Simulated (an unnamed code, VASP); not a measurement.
## Two plane-wave programs on RbH2

Contents of INCAR:

```
PREC = Accurate ; ENCUT = 600
EDIFF = 1E-7 ; ISMEAR = 0
SIGMA = 0.1 ; LREAL = F
LASPH = T ; NELM = 100
ALGO = Normal ; ISIF = 3
LWAVE = F ; LCHARG = F
GGA = PE ; IBRION = 2
NSW = 90 ; EDIFFG = -0.04
```

The input KPOINTS:

```
regular mesh
0
Gamma
  3 3 4
```

The input POSCAR:

```
RbH2
1.0
    5.9319465972      0.0000000000      0.0000000000
   -2.9659732986      5.1372164470      0.0000000000
    0.0000000000      0.0000000000      6.5259880511
Rb H
3 6
Direct
    0.4650000000      0.0000000000      0.3333333333
    0.0000000000      0.4650000000      0.6666666667
    0.5350000000      0.5350000000      0.0000000000
    0.4150000000      0.2720000000      0.2130000000
    0.7280000000      0.1430000000      0.5463333333
    0.8570000000      0.5850000000      0.8796666667
    0.2720000000      0.4150000000      0.7870000000
    0.1430000000      0.7280000000      0.4536666667
    0.5850000000      0.8570000000      0.1203333333
```

Input for the unnamed code:

```yaml
crystal:
  lattice:
    - [5.9319465972, 0.0, 0.0]
    - [-2.9659732986, 5.137216447, 0.0]
    - [0.0, 0.0, 6.5259880511]
  atoms:
    - { symbol: Rb, position: [0.465, 0.0, 0.3333333333] }
    - { symbol: Rb, position: [0.0, 0.465, 0.6666666667] }
    - { symbol: Rb, position: [0.535, 0.535, 0.0] }
    - { symbol: H, position: [0.415, 0.272, 0.213] }
    - { symbol: H, position: [0.728, 0.143, 0.5463333333] }
    - { symbol: H, position: [0.857, 0.585, 0.8796666667] }
    - { symbol: H, position: [0.272, 0.415, 0.787] }
    - { symbol: H, position: [0.143, 0.728, 0.4536666667] }
    - { symbol: H, position: [0.585, 0.857, 0.1203333333] }
basis:
  ecutwfc: 420
kpoints:
  mp_grid: { grid: [3, 3, 4] }
hamiltonian:
  xc: pbe
scf:
  occupations: { method: gaussian, width: 0.1 }
  lower_state_search: "off"
output:
  forces: true
  stress: true
  eigenvalues: true
relax:
  adjacent_minimum: "off"
  f_tol: 0.04
  max_steps: 70
  cell: { stress_tol: 0.4 }
```

Alike in both runs: task relaxation of cell and atoms; functional PBE; k mesh 3 × 3 × 4; occupations gaussian, width 0.1 eV; no spin polarisation.

```csv
,VASP,unnamed code
version,VASP 6.6.1,unnamed code
potentials or method,"VASP PAW PBE potentials, release 64 (Rb_sv, H), cutoff 600 eV","scalar-relativistic, plane waves, PAW"
valence electrons in the cell,33,33
```

The unnamed code gave:

```
gap on the k mesh at the Fermi level, each at its own relaxed structure (eV) : none
relaxed volume (Å³/atom)                                                     : 36.18
relaxed cell length with the largest relative difference (Å)                 : 7.267
```

Estimate VASP's values.

gap on the k mesh at the Fermi level, each at its own relaxed structure (eV): none; relaxed volume (Å³/atom): 51.21; relaxed cell length with the largest relative difference (Å): 8.800.

A gap of «none» marks a metal or a gap that the smearing closes. One of these differences is far larger than is usual between the two programs; its cause wasn't traced.

The k mesh is coarse, so the values compare programs but aren't converged. Noted on VASP's run: the volume moved by over 15 %.

Run times:

- unnamed code: 188 s of wall time on 1 thread of an Intel Xeon Platinum 8259CL (Skylake/Cascade Lake), started by `dft run input.yaml --threads 1 --pin off --max-ram 2560MiB --backend cpu --events-out ev --progress --plain --runs-dir out`.

Each run was timed once on a shared host, so it is rough. The unnamed code's time covers its whole relaxation, of 26 steps. The unnamed code was a development build. These times show the scale of the cost.
